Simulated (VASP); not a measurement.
Set up this calculation in VASP 6.6.1, as the native input.

```yaml
Task: relaxation of cell and atoms
Functional: PBE
Potentials_or_basis: VASP PAW PBE potentials, release 64 (H, Mo_sv)
Cutoff: 500 eV
k_mesh: 4 × 4 × 4
Occupations: gaussian, width 0.15 eV
Spin: no spin polarisation
Dipole_correction: no
Further_INCAR_settings: ALGO = Normal; EDIFF = 1e-07; IBRION = 2; EDIFFG = -0.08; NSW = 36; ISIF = 3
```

The structure of MoH6 lies in POSCAR:

```
MoH6
1.0
   -1.8466656500      2.6719100700      3.2088711300
    1.8466656500     -2.6719100700      3.2088711300
    1.8466656500      2.6719100700     -3.2088711300
H Mo
6 1
Direct
    0.6365088500      0.0000000000      0.6365088500
    0.3634911500      0.0000000000      0.3634911500
    0.1284947100      0.8709926800      0.9994873900
    0.1284947100      0.1290073200      0.2575020300
    0.8715052900      0.1290073200      0.0005126100
    0.8715052900      0.8709926800      0.7424979700
    0.0000000000      0.5000000000      0.5000000000
```

The cell was generated, and may not be a known phase.

The input as run:

INCAR

```
PREC = Accurate ; ENCUT = 500
EDIFF = 1E-7 ; ISMEAR = 0
SIGMA = 0.15 ; LREAL = False
LASPH = True ; NELM = 120
ALGO = Normal ; ISIF = 3
LWAVE = False ; LCHARG = False
GGA = PE ; IBRION = 2
NSW = 36 ; EDIFFG = -0.08
GGA_COMPAT = False ; NELMIN = 4
```

KPOINTS

```
Automatic mesh
0
Gamma
  4 4 4
```

Potentials or basis: VASP PAW PBE potentials, release 64 (H, Mo_sv).

The run is started by

```console
$ cat potpaw_PBE.64/H/POTCAR potpaw_PBE.64/Mo_sv/POTCAR > POTCAR
$ mpirun -np 1 vasp_std > vasp.out
```

It gave:

```json
{"Relaxed volume": "5.92 Å³/atom", "Relaxed cell": "a = 4.881 Å, b = 4.881 Å, c = 4.881 Å, α = 141.32°, β = 53.17°, γ = 144.97°", "Space group after relaxing (to 0.1 Å)": "Immm (No. 71)", "Pressure after relaxing": "-0.4 GPa", "Largest force after relaxing": "0.040 eV/Å", "Band gap on the k mesh": "zero (bands 10 and 11 overlap by 1.17 eV)"}
```

Caveat: the k points lie up to 0.56 Å⁻¹ apart in the final cell, too coarse for converged energies and pressures of a metal; the volume moved by over 15 % at a fixed basis, so the end points are rough; the relaxation stopped at a loose force limit of 0.08 eV/Å, so its end isn't a converged minimum.

It took 9.7 min on 1 thread of Intel Xeon 8481C, with other jobs on the host, peak memory 0.23 GiB.
